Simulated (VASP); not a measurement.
Wanted: the native input for a VASP 6.6.1 run.

```yaml
Task: single point
Functional: PBEsol
Potentials_or_basis: VASP PAW PBE potentials, release 64 (C, H)
Cutoff: 520 eV
k_mesh: 2 × 2 × 1
Occupations: gaussian, width 0.02 eV
Spin: collinear spin, zero start
Starting_moments: "[0.0, 0.0, 0.0, 0.0, 0.0, 0.0, 0.0, 0.0, 0.0, 0.0, 0.0, 0.0, 0.0, 0.0, 0.0, 0.0, 0.0, 0.0, 0.0] μB"
Dipole_correction: no
Further_INCAR_settings: LREAL = Auto; ALGO = Normal; EDIFF = 1e-06; NBANDS = 56
```

The structure of HC18 lies in POSCAR:

```
HC18
1.0
    7.3980000000      0.0000000000      0.0000000000
   -3.6990000000      6.4068560000      0.0000000000
    0.0000000000      0.0000000000     12.0000000000
C H
18 1
Direct
    0.0032802158      0.0071100396      0.0817748333
    0.2248670591      0.1136605848      0.0815435833
    0.0002567376      0.3345272627      0.0812523333
    0.2219959518      0.4446085568      0.0815863333
    0.0016879174      0.6652690493      0.0843492500
    0.2222393195      0.7774399799      0.0824246667
    0.3334475554      0.0004409339      0.0819493333
    0.5554557490      0.1115289621      0.0818900833
    0.3336582479      0.3345370959      0.0812726667
    0.5553188502      0.4448593819      0.0822460000
    0.3329409507      0.6664836856      0.0817996667
    0.5546253105      0.7774622998      0.0824534167
    0.6663769830      0.0004346906      0.0819718333
    0.8881778923      0.1136485665      0.0815615833
    0.6666699410      0.3339630234      0.0820747500
    0.8888991081      0.4448376864      0.0822170833
    0.6629878888      0.6652815359      0.0843745000
    0.8883124124      0.7771206345      0.0913631667
    0.9358687159      0.8724670884      0.1793944167
```

One way to write it, as run:

INCAR

```
SYSTEM = HC18
PREC     = Accurate       ! precision mode
ENCUT    = 520            ! plane-wave cutoff, eV
EDIFF    = 1E-6           ! SCF threshold, eV
ISMEAR   = 0              ! smearing method
SIGMA    = 0.02           ! smearing width, eV
LREAL    = Auto         
LASPH    = .True.         ! aspherical terms in the spheres
NELM     = 150            ! most SCF steps
ALGO     = Normal         ! electronic algorithm
ISIF     = 2              ! what is computed and relaxed
LWAVE    = .False.        ! write WAVECAR
LCHARG   = .False.        ! write CHGCAR
ISPIN    = 2              ! spin polarisation
MAGMOM   = 0 0 0 0 0 0 0 0 0 0 0 0 0 0 0 0 0 0 0 ! initial moments
LORBIT   = 11             ! projections on sites
GGA      = PS             ! functional
NBANDS   = 56             ! bands
```

KPOINTS

```
Automatic mesh
0
Gamma
  2 2 1
  0 0 0
```

Potentials or basis: VASP PAW PBE potentials, release 64 (C, H).

Launch:

```bash
$ cat potpaw_PBE.64/C/POTCAR potpaw_PBE.64/H/POTCAR > POTCAR
$ mpirun -np 1 vasp_std > vasp.out
```

Results of the run:

```yaml
Largest_force: 0.612 eV/Å
Net_moment: 0.00 μB per cell
Valence_electrons_inside_the_program's_atomic_spheres: C 2.62, 2.66, 2.65, 2.64 (each value once); H 0.56
```

Caveat: the k points lie up to 0.49 Å⁻¹ apart; the PAW data sets were made with another functional, which shifts forces and pressure a little.

Run time: 20 min on 1 thread of Intel(R) Xeon(R) Platinum 8488C (Sapphire Rapids), on a shared host, peak memory 0.85 GiB.
